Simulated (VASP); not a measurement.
Here is a VASP 6.6.1 calculation.

INCAR

```
PREC = Accurate
ENCUT = 520
EDIFF = 1E-6
ISMEAR = 0
SIGMA = 0.1
LREAL = F
LASPH = T
NELM = 120
ALGO = Normal
ISIF = 2
LWAVE = F
LCHARG = F
GGA = PS
NBANDS = 170
GGA_COMPAT = F
```

File KPOINTS:

```
regular mesh
0
Gamma
  1 1 1
```

POSCAR

```
LuB2Rh3
1.0
    7.1862771161      0.0000000000      0.0000000000
    0.0000000000      7.1862771161      0.0000000000
    0.0000000000      0.0000000000      7.1862771161
B Lu Rh
8 4 12
Direct
    0.5903745335      0.8901538163      0.2130331151
    0.8407965491      0.3891159435      0.3166327938
    0.8214596939      0.9111784717      0.1044128953
    0.1255755916      0.4941763228      0.9348900538
    0.4869291767      0.3362735615      0.7869962303
    0.9593725497      0.0633208256      0.9605285029
    0.3462152878      0.8062924525      0.6986588353
    0.6210246179      0.4294791239      1.0063250948
    0.4837309978      0.3459055308      0.4376540104
    0.9082324400      0.2992819460      0.6920345430
    0.1610266319      0.9699150043      0.2828645441
    0.7984658687      0.7952372150      0.6802189675
    0.0410780151      0.7901764583      0.9628674052
    0.5143543646      0.0257876223      0.6438323941
    0.6501081053      0.1582876616      0.9649417755
    0.2439535759      0.1372428288      0.8826305885
    0.1138657732      0.5081471172      0.3797414093
    0.4168927738      0.7532168482      0.3873663588
    0.7527062918      0.6346279063      0.1957703519
    0.3634710933      0.4684212626      0.0843343487
    0.2864746192      0.5319288330      0.7138996892
   -0.0329935788      0.3112393196      0.0785175677
    0.4477142960      0.8311469073      0.9695185542
    0.7937934911      0.0895977138      0.3584040747
```

Potentials or basis: VASP PAW PBE potentials, release 64 (B, Lu, Rh_pv).

Launch:

```sh
$ cat potpaw_PBE.64/B/POTCAR potpaw_PBE.64/Lu/POTCAR potpaw_PBE.64/Rh_pv/POTCAR > POTCAR
$ mpirun -np 1 vasp_gam > vasp.out
```

(1) Estimate the largest force.

(2) Estimate the pressure.

Results:

(1) 2.079 eV/Å.

(2) -9.9 GPa.

Caveat: the k points lie up to 0.87 Å⁻¹ apart, too coarse for converged energies, forces and pressures; the PAW data sets were made with another functional, which shifts forces and pressure a little.

The PBEsol single point behind this (24 atoms in its input) took 2.8 min of wall time on one MPI rank of Intel Xeon 8481C. The host was shared with other jobs.
